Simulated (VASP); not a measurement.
# TePb (Fm-3m) in VASP: a series of runs

Aim: see how the results for TePb move with the level of theory and the settings. Levels: PBE+D3(BJ), BLYP, r2SCAN+D3(BJ). Tasks: single point.

Everything below comes from runs of VASP 6.6.1. Logs are shortened: lines on timing, memory, paths and dates and some standing lists are left out, and cuts for length are marked.

**1. The cell of the first run**

It takes space group Fm-3m (No. 225, cubic). The conventional cell has a = 6.589 Å, b = 6.589 Å, c = 6.589 Å, α = 90.00°, β = 90.00°, γ = 90.00°. Within 4.3 Å of Pb (site symmetry m-3m) lie 6 Te at 3.29 Å. Within 4.3 Å of Te (site symmetry m-3m) lie 6 Pb at 3.29 Å.

**2. Single point, PBE+D3(BJ)**

The input, INCAR:

```
SYSTEM = TePb
PREC = Accurate
ENCUT = 520
EDIFF = 1E-7
ISMEAR = -1
SIGMA = 0.05
LREAL = .False.
LASPH = .True.
NELM = 60
ALGO = Normal
ISIF = 2
LWAVE = .False.
LCHARG = .False.
GGA = PE
IVDW = 12
NBANDS = 17
```

The input, KPOINTS:

```
Automatic mesh
0
Gamma
  7 7 7
  0 0 0
```

The input, POSCAR:

```
TePb
1.0
    0.0000000000      3.2943690292      3.2943690292
    3.2943690292      0.0000000000      3.2943690292
    3.2943690292      3.2943690292      0.0000000000
Pb Te
1 1
Direct
    0.0000000000      0.0000000000      0.0000000000
    0.5000000000      0.5000000000      0.5000000000
```

Potentials or basis: VASP PAW PBE potentials, release 64 (Pb_d, Te).

On the command line:

```console
$ cat potpaw_PBE.64/Pb_d/POTCAR potpaw_PBE.64/Te/POTCAR > POTCAR
$ mpirun -np 1 vasp_std > vasp.out
```

OUTCAR:

```text
SYSTEM = TePb
   PREC = Accurate
   ENCUT = 520
   EDIFF = 1E-7
   ISMEAR = -1
   LREAL = .False.
   LASPH = .True.
   NELM = 60
   ISIF = 2
   GGA = PE
   IVDW = 12
 IVDW          = 12

 ion  position               nearest neighbor table
   1  0.000  0.000  0.000-   2 3.29   2 3.29   2 3.29   2 3.29   2 3.29   2 3.29
   2  0.500  0.500  0.500-   1 3.29   1 3.29   1 3.29   1 3.29   1 3.29   1 3.29

  LATTYP: Found a face centered cubic cell.
 ALAT       =     6.5887380584

  Lattice vectors:

 A1 = (   0.0000000000,   3.2943690292,   3.2943690292)
 A2 = (   3.2943690292,   0.0000000000,   3.2943690292)
 A3 = (   3.2943690292,   3.2943690292,   0.0000000000)

Analysis of symmetry for initial positions (statically):
=====================================================================
 Subroutine PRICEL returns:
 Original cell was already a primitive cell.

 Routine SETGRP: Setting up the symmetry group for a
 face centered cubic supercell.

 Subroutine GETGRP returns: Found 48 space group operations
 (whereof 48 operations were pure point group operations)
 out of a pool of 48 trial point group operations.

The static configuration has the point symmetry O_h .

Analysis of symmetry for dynamics (positions and initial velocities):
=====================================================================
 Subroutine PRICEL returns:
 Original cell was already a primitive cell.

 Routine SETGRP: Setting up the symmetry group for a
 face centered cubic supercell.

 Subroutine GETGRP returns: Found 48 space group operations
 (whereof 48 operations were pure point group operations)
 out of a pool of 48 trial point group operations.

The dynamic configuration has the point symmetry O_h .

 Subroutine INISYM returns: Found 48 space group operations
 (whereof 48 operations are pure point group operations),
 and found     1 'primitive' translations

----------------------------------------------------------------------------------------

                                     Primitive cell

  volume of cell :      71.5067

  direct lattice vectors                    reciprocal lattice vectors
     0.000000000  3.294369029  3.294369029    -0.151774132  0.151774132  0.151774132
     3.294369029  0.000000000  3.294369029     0.151774132 -0.151774132  0.151774132
     3.294369029  3.294369029  0.000000000     0.151774132  0.151774132 -0.151774132

  length of vectors
     4.658941361  4.658941361  4.658941361     0.262880508  0.262880508  0.262880508

  position of ions in fractional coordinates (direct lattice)
     0.000000000  0.000000000  0.000000000
     0.500000000  0.500000000  0.500000000

  ion indices of the primitive-cell ions
   primitive index   ion index
                 1           1
                 2           2

----------------------------------------------------------------------------------------

 KPOINTS: Automatic mesh

Automatic generation of k-mesh.
 Grid dimensions read from file:
 generate k-points for:    7    7    7

 Generating k-lattice:

  Cartesian coordinates                     Fractional coordinates (reciprocal lattice)
    -0.021682019  0.021682019  0.021682019     0.142857143  0.000000000  0.000000000
     0.021682019 -0.021682019  0.021682019     0.000000000  0.142857143  0.000000000
     0.021682019  0.021682019 -0.021682019     0.000000000  0.000000000  0.142857143

  Length of vectors
     0.037554358  0.037554358  0.037554358

  Shift w.r.t. Gamma in fractional coordinates (k-lattice)
     0.000000000  0.000000000  0.000000000

 Subroutine IBZKPT returns following result:
 ===========================================

 Found     20 irreducible k-points:

 Following reciprocal coordinates:
            Coordinates               Weight
  0.000000  0.000000  0.000000      1.000000
  0.142857  0.000000  0.000000      8.000000
  0.285714  0.000000  0.000000      8.000000
  0.428571  0.000000  0.000000      8.000000
  0.142857  0.142857  0.000000      6.000000
  0.285714  0.142857  0.000000     24.000000
[... 12 lines left out ...]
 -0.428571  0.428571  0.142857     24.000000
 -0.285714  0.428571  0.142857     24.000000
   k-points           NKPTS =     20   k-points in BZ     NKDIM =     20   number of bands    NBANDS=     17
   number of dos      NEDOS =    301   number of ions     NIONS =      2
   total plane-waves  NPLWV =  46656
   dimension x,y,z NGX =    36 NGY =   36 NGZ =   36
   dimension x,y,z NGXF=    72 NGYF=   72 NGZF=   72
   ions per type =               1   1
   NGX,Y,Z   is equivalent  to a cutoff of  12.85, 12.85, 12.85 a.u.
   NGXF,Y,Z  is equivalent  to a cutoff of  25.69, 25.69, 25.69 a.u.
 SYSTEM =  TePb
   PREC   = accura    normal or accurate (medium, high low for compatibility)
   ISTART =      0    job   : 0-new  1-cont  2-samecut
   ICHARG =      2    charge: 1-file 2-atom 10-const
   ISPIN  =      1    spin polarized calculation?
   LNONCOLLINEAR =      F non collinear calculations
   LSORBIT =      F    spin-orbit coupling
   LASPH  =      T    aspherical Exc in radial PAW
   ENCUT  =  520.0 eV  38.22 Ry    6.18 a.u.   8.66  8.66  8.66*2*pi/ulx,y,z
   NELM   =     60;   NELMIN=  2; NELMDL= -5     # of ELM steps
   EDIFF  = 0.1E-06   stopping-criterion for ELM
   LREAL  =      F    real-space projection
   EDIFFG = 0.1E-05   stopping-criterion for IOM
   NSW    =      0    number of steps for IOM
   IBRION =     -1    ionic relax: 0-MD 1-quasi-New 2-CG
   NFREE  =      0    steps in history (QN), initial steepest desc. (CG)
   ISIF   =      2    stress and relaxation
   ISYM   =      2    0-nonsym 1-usesym 2-fastsym
   POTIM  = 0.5000    time-step for ionic-motion
   TEBEG  =    0.0;   TEEND  =   0.0 temperature during run
   PSTRESS=    0.0 pullay stress
   NELECT =      20.0000    total number of electrons
   NUPDOWN=      -1.0000    fix difference up-down
   EMIN   =  10.00;   EMAX   =-10.00  energy-range for DOS
   EFERMI =   0.00;   METHOD = LEGACY
   ISMEAR =    -1;   SIGMA  =   0.05  broadening in eV -4-tet -1-fermi 0-gaus
   EFERMI_NEDOS =   21; number of points for ismear=-14 and -15
   IALGO  =     38    algorithm
   IMIX   =      4    mixing-type and parameters
     AMIX     =   0.40;   BMIX     =  1.00
     AMIX_MAG =   1.60;   BMIX_MAG =  1.00
  volume/ion in A,a.u.               =      35.75       241.28
  Fermi-wavevector in a.u.,A,eV,Ry     =   1.070621  2.023181 15.595408  1.146230
  Thomas-Fermi vector in A             =   2.206337
   LORBIT       =      0    0 simple, 1 ext, 2 COOP (PROOUT), +10 PAW based schemes
   GGA     = PE    functional components
   LHFCALC =     F    Hartree Fock is set to
   AEXX    =    0.0000 exact exchange contribution
   IVDW    =    12    specifies the selected vdW correction
   LEPSILON=     F    determine dielectric tensor
   LRPA    =     F    only Hartree local field effects (RPA)
 non-spin polarized calculation
  energy-cutoff  :      520.00
  volume of cell :       71.51
 maximum number of plane-waves:      1948
   NGX = 17   NGY = 17   NGZ = 17

 number of electron      19.9999998 magnetization

 Free energy of the ion-electron system (eV)
  ---------------------------------------------------
  ext. energy  EPLUGINS =         0.00000000
  ---------------------------------------------------
  free energy    TOTEN  =        -7.52325620 eV

  energy without entropy =       -7.52325481  energy(sigma->0) =       -7.52325550

 E-fermi :   5.3555     XC(G=0):  -9.0406

 val. band max:        4.7978852666   @ k =   0.4286   0.0000   0.0000
 cond. band min:       5.8868791658   @ k =   0.4286   0.0000   0.0000
 fundamental gap:      1.0889938992
 Fermi energy:         5.3554912080

 k-point     1 :       0.0000    0.0000    0.0000
  band No.  band energies     occupation
      1     -11.7441      2.00000
      2     -11.7441      2.00000
      3     -11.7389      2.00000
      4     -11.7389      2.00000
      5     -11.7389      2.00000
      6      -6.6598      2.00000
[... 9 lines left out ...]
     16      10.8202      0.00000
     17      12.2612      0.00000

 k-point     2 :       0.1429    0.0000    0.0000
  band No.  band energies     occupation
      1     -11.7459      2.00000
      2     -11.7459      2.00000
      3     -11.7385      2.00000
      4     -11.7367      2.00000
      5     -11.7367      2.00000
      6      -6.4998      2.00000
[... 9 lines left out ...]
     16      11.1804      0.00000
     17      13.4144      0.00000

 k-point     3 :       0.2857    0.0000    0.0000
  band No.  band energies     occupation
      1     -11.7507      2.00000
      2     -11.7507      2.00000
      3     -11.7375      2.00000
      4     -11.7307      2.00000
      5     -11.7307      2.00000
      6      -6.0508      2.00000
[... 9 lines left out ...]
     16      12.1642      0.00000
     17      15.3602      0.00000

 k-point     4 :       0.4286    0.0000    0.0000
  band No.  band energies     occupation
      1     -11.7547      2.00000
      2     -11.7547      2.00000
      3     -11.7368      2.00000
      4     -11.7259      2.00000
      5     -11.7259      2.00000
      6      -5.4932      2.00000
[... 9 lines left out ...]
     16      13.6233      0.00000
     17      14.7165      0.00000
[... 263 lines left out ...]
      1     -11.7670      2.00000
      2     -11.7480      2.00000
      3     -11.7351      2.00000
      4     -11.7289      2.00000
      5     -11.7231      2.00000
      6      -5.2621      2.00000
[... 9 lines left out ...]
     16      14.2753      0.00000
     17      15.1579      0.00000

 k-point    19 :      -0.4286    0.4286    0.1429
  band No.  band energies     occupation
      1     -11.7790      2.00000
      2     -11.7412      2.00000
      3     -11.7411      2.00000
      4     -11.7244      2.00000
      5     -11.7198      2.00000
      6      -5.1809      2.00000
[... 9 lines left out ...]
     16      14.9194      0.00000
     17      15.8010      0.00000

 k-point    20 :      -0.2857    0.4286    0.1429
  band No.  band energies     occupation
      1     -11.7744      2.00000
      2     -11.7451      2.00000
      3     -11.7353      2.00000
      4     -11.7298      2.00000
      5     -11.7199      2.00000
      6      -5.0697      2.00000
[... 9 lines left out ...]
     16      15.1806      0.00000
     17      15.5028      0.00000

------------------------ aborting loop because EDIFF is reached ----------------------------------------

 Edisp (eV)   -0.75948

 E8    (eV) :    -0.3680

  FORCE on cell =-STRESS in cart. coord.  units (eV):
  Direction    XX          YY          ZZ          XY          YZ          ZX
  --------------------------------------------------------------------------------------
  -------------------------------------------------------------------------------------
  Total      -0.80709    -0.80709    -0.80709     0.00000     0.00000    -0.00000
  in kB     -18.08371   -18.08371   -18.08371     0.00000     0.00000    -0.00000
  external pressure =      -18.08 kB  Pullay stress =        0.00 kB

 VOLUME and BASIS-vectors are now :
 -----------------------------------------------------------------------------
  energy-cutoff  :      520.00
  volume of cell :       71.51
      direct lattice vectors                 reciprocal lattice vectors
     0.000000000  3.294369029  3.294369029    -0.151774132  0.151774132  0.151774132
     3.294369029  0.000000000  3.294369029     0.151774132 -0.151774132  0.151774132
     3.294369029  3.294369029  0.000000000     0.151774132  0.151774132 -0.151774132

 POSITION                                       TOTAL-FORCE (eV/Angst)
 -----------------------------------------------------------------------------------
      0.00000      0.00000      0.00000         0.000000      0.000000      0.000000
      3.29437      3.29437      3.29437        -0.000000      0.000000     -0.000000
 -----------------------------------------------------------------------------------
    total drift:                               -0.000000      0.000000      0.000000

  FREE ENERGIE OF THE ION-ELECTRON SYSTEM (eV)
  ---------------------------------------------------
  free  energy   TOTEN  =        -8.2827366894 eV

  energy  without entropy=       -8.2827352940  energy(sigma->0) =       -8.28273599
```

Wall time 11 s (1 thread of Intel Xeon 6975P-C (Granite Rapids), shared host); peak memory 0.22 GiB.

Results:

* Free energy: -8.2827 eV
* Pressure: -1.8 GPa
* Dispersion energy per atom: -0.380 eV

Levels at points of the mesh, in eV from the Fermi level:
```tsv
k point	band 8	band 9	band 10	band 11	band 12	band 13
(0.00, 0.00, 0.00)	-1.59	-1.59	-1.59	3.55	3.55	3.55
```

Caveat: this odd mesh misses L, so gap, dielectric constants and Born charges aren't listed; spin-orbit coupling is left out, which moves the levels of the heavy elements.

(Part 1 of 2 ends here.)
